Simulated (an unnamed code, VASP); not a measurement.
# SiC in VASP and in the unnamed code

```xyz
8
Lattice="-1.5388 -2.6652 0.0000 1.5388 -2.6652 0.0000 0.0000 -0.8886 10.0768" Properties=species:S:1:pos:R:3 pbc="T T T"
Si    0.0000   -1.7768    5.9860
Si    0.0000   -3.5537    0.9476
Si    0.0000    0.0000    3.4673
Si    0.0000    0.0000    8.5057
C     0.0000   -1.7768    4.0912
C     0.0000   -3.5537    9.1296
C    -1.5388   -2.6652    1.5787
C    -1.5388   -2.6652    6.6171
```

Alike in both runs: task single point; functional r2SCAN; k mesh 8 × 8 × 3; occupations gaussian, width 0.05 eV; no spin polarisation.

|  | VASP | unnamed code |
| --- | --- | --- |
| version | VASP 6.6.1 | unnamed code |
| potentials or method | VASP PAW PBE potentials, release 64 (Si, C) | scalar-relativistic, plane waves, PAW |
| plane-wave cutoff (eV) | 520 | 500 |
| valence electrons in the cell | 32 | 32 |

```tsv
	VASP	unnamed code	unnamed code less VASP
gap on the k mesh at the Fermi level (eV)	1.03	1.03	-0.004
least direct gap on the mesh (eV)	2.19	2.19	-0.004
pressure (GPa)	-1.3	-1.2	+0.16
traceless stress, the component that is largest in VASP (GPa)	9.29	9.23	-0.062
rms of the force components (eV/Å)	0.579	0.578	-0.0015
```

VASP's potentials were made for PBE, not for r2SCAN. Atom by atom the forces differ by 0.005 eV/Å (rms over components).

Run times:

|  | VASP | unnamed code |
| --- | --- | --- |
| wall time | not given | 4.9 s |
| run on | 1 core | 2 threads |
| processor | Intel Xeon Platinum 8259CL (Skylake/Cascade Lake) | AMD EPYC 9R45 (Zen 5) |
| launch command | `mpirun -np 1 vasp_std > vasp.out` | `dft run input.yaml --threads 2 --pin off --max-ram 5120MiB --backend cpu --events-out ev --progress --plain --runs-dir out` |

Each time is that of a single run on a shared host, so it is rough. A time includes anything else that the run computed. The unnamed code was a development build.
